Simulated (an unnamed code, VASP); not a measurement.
Two plane-wave programs on Bi2Te3

```
Bi Te
1.0
    -4.38084    0.00000    0.00000
    -2.19042   -3.79392    0.00000
     0.00000    0.00000   33.32330
Bi Te
6 9
Direct
  0.66667 0.66667 0.51551
  0.00000 0.00000 0.21218
  0.33333 0.33333 0.81883
  0.66667 0.66667 0.69782
  0.00000 0.00000 0.39450
  0.33333 0.33333 0.09117
  0.66667 0.66667 0.15168
  0.00000 0.00000 0.75833
  0.33333 0.33333 0.45500
  0.66667 0.66667 0.34278
  0.00000 0.00000 0.03945
  0.33333 0.33333 0.64610
  0.66667 0.66667 0.87055
  0.00000 0.00000 0.56723
  0.33333 0.33333 0.26390
```

Alike in both runs: task single point; functional PBEsol; k mesh 9 × 9 × 2; occupations gaussian, width 0.03 eV; no spin polarisation.

|  | VASP | unnamed code |
| --- | --- | --- |
| version | VASP 6.6.1 | unnamed code |
| potentials or method | VASP PAW PBE potentials, release 64 (Bi_d, Te) | scalar-relativistic, plane waves, PAW |
| plane-wave cutoff (eV) | 500 | 420 |
| valence electrons in the cell | 144 | 234 |

|  | VASP | unnamed code | unnamed code less VASP |
| --- | --- | --- | --- |
| gap on the k mesh at the Fermi level (eV) | 0.39 | 0.40 | +0.012 |
| least direct gap on the mesh (eV) | 0.39 | 0.40 | +0.012 |
| pressure (GPa) | -0.2 | -0.2 | -0.02 |
| traceless stress, the component that is largest in VASP (GPa) | 0.06 | 0.05 | -0.007 |
| rms of the force components (eV/Å) | 0.040 | 0.043 | +0.0033 |

VASP's potentials were made for PBE, not for PBEsol. Atom by atom the forces differ by 0.007 eV/Å (rms over components). VASP's potentials hold 144 valence electrons a cell and the unnamed code's 234, so a difference there can come from the potentials and not from the codes.

Spin-orbit coupling is off throughout.

Cost of the runs:

- unnamed code: 64 s of wall time on 2 threads of an Arm Neoverse V2, started by `dft run input.yaml --threads 2 --pin off --max-ram 5120MiB --backend cpu --events-out ev --progress --plain --runs-dir out`.

Each run was timed once on a shared host, so it is rough. A run may also have computed things that aren't shown. The unnamed code was a development build. These times show the scale of the cost.
